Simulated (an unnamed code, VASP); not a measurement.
One calculation of AlAs, two programs

```
CELL_PARAMETERS angstrom
0.02830 2.84455 2.84455
2.84455 0.02830 2.84455
2.84455 2.84455 0.02830
ATOMIC_POSITIONS crystal
Al 0.00000 0.00000 0.00000
As 0.75000 0.75000 0.75000
```

Change from the starting cell: equal xy, yz and zx shear strains of +1 %, crystal datasets.

Alike in both runs: task electric field gradients; functional PBEsol; k mesh 10 × 10 × 10; occupations fermi-dirac, width 0.05 eV; no spin polarisation.

```csv
,VASP,unnamed code
version,VASP 6.6.1,unnamed code
potentials or method,"VASP PAW PBE potentials, release 64 (Al, As), cutoff 400 eV","all-electron PAW with datasets made for the crystal, scalar-relativistic"
```

The unnamed code gave:

```
pressure (GPa)                                                : 0.5
traceless stress, the component that is largest in VASP (GPa) : -0.75
rms of the force components (eV/Å)                            : 0.077
size of Vzz on the site where it differs most (V/Å²)          : 9.9
```

Task: What did VASP give for the same quantities?

Result: Pressure (GPa): 0.8; traceless stress, the component that is largest in VASP (GPa): -0.76; rms of the force components (eV/Å): 0.079; size of Vzz on the site where it differs most (V/Å²): 10.1.

VASP's potentials were made for PBE, not for PBEsol. Atom by atom the forces differ by 0.002 eV/Å (rms over components). The unnamed code ran all-electron here, and VASP with PAW potentials.

How long it took:

- unnamed code: 12 s of wall time on 1 thread of an Arm Neoverse V1, started by `dft run input.yaml --threads 1 --pin off --max-ram 3072MiB --backend cpu --events-out ev --progress --plain --runs-dir out`.

Each run was timed once on a shared host, so it is rough. A time includes anything else that the run computed. The unnamed code was a development build. These times show the scale of the cost.
